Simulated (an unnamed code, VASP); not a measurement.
# Two plane-wave programs on CdInS2

INCAR

```
SYSTEM = CdInS2
PREC = Accurate ; ENCUT = 520
EDIFF = 1E-6 ; ISMEAR = 0
SIGMA = 0.15 ; LREAL = .FALSE.
LASPH = .TRUE. ; NELM = 100
ALGO = Normal ; ISIF = 2
LWAVE = .FALSE. ; LCHARG = .FALSE.
GGA = PE ; NBANDS = 26
```

File KPOINTS:

```
Automatic mesh
0
G
  12 12 6
  0 0 0
```

POSCAR

```
CdInS2
1.0
    3.6426205061      0.0000000000      0.0000000000
   -1.8213102530      3.1546018947      0.0000000000
    0.0000000000      0.0000000000      7.6913931987
Cd In S
1 1 2
Direct
    0.0000000000      0.0000000000      0.0000000000
    0.0000000000      0.0000000000      0.5000000000
    0.6666666667      0.3333333333      0.7700708788
    0.3333333333      0.6666666667      0.2299291212
```

Input for the unnamed code:

```yaml
crystal:
  lattice:
    - [3.6426205061, 0.0, 0.0]
    - [-1.821310253, 3.1546018947, 0.0]
    - [0.0, 0.0, 7.6913931987]
  atoms:
    - { symbol: Cd, position: [0.0, 0.0, 0.0] }
    - { symbol: In, position: [0.0, 0.0, 0.5] }
    - { symbol: S, position: [0.6666666667, 0.3333333333, 0.7700708788] }
    - { symbol: S, position: [0.3333333333, 0.6666666667, 0.2299291212] }
basis:
  ecutwfc: 420
kpoints:
  mp_grid: { grid: [12, 12, 6] }
hamiltonian:
  xc: pbe
scf:
  occupations: { method: gaussian, width: 0.15 }
output:
  forces: true
  stress: true
  eigenvalues: true
```

Alike in both runs: task single point; functional PBE; k mesh 12 × 12 × 6; occupations gaussian, width 0.15 eV; no spin polarisation.

```csv
,VASP,unnamed code
version,VASP 6.6.1,unnamed code
potentials or method,"VASP PAW PBE potentials, release 64 (Cd, In_d, S)","scalar-relativistic, plane waves, PAW"
plane-wave cutoff (eV),520,420
valence electrons in the cell,37,45
```

The unnamed code gave:

| Property | Result |
| --- | --- |
| gap on the k mesh at the Fermi level (eV) | none |
| pressure (GPa) | -0.5 |
| traceless stress, the component that is largest in VASP (GPa) | -11.49 |
| rms of the force components (eV/Å) | 0.148 |

Question: Which values does VASP return?

Answer: gap on the k mesh at the Fermi level (eV): none; pressure (GPa): -0.3; traceless stress, the component that is largest in VASP (GPa): -11.43; rms of the force components (eV/Å): 0.161.

Atom by atom the forces differ by 0.013 eV/Å (rms over components). A gap of «none» marks a metal or a gap that the smearing closes. VASP's potentials hold 37 valence electrons a cell and the unnamed code's 45, so a difference there can come from the potentials and not from the codes.

Run times:

- unnamed code: 6.2 s of wall time on 2 threads of an Intel Xeon at 2.7 GHz, started by `dft run input.yaml --threads 2 --pin off --max-ram 4096MiB --backend cpu --events-out ev --progress --plain --runs-dir out`.

Each run was timed once on a shared host, so it is rough. A time includes anything else that the run computed. The unnamed code was a development build.
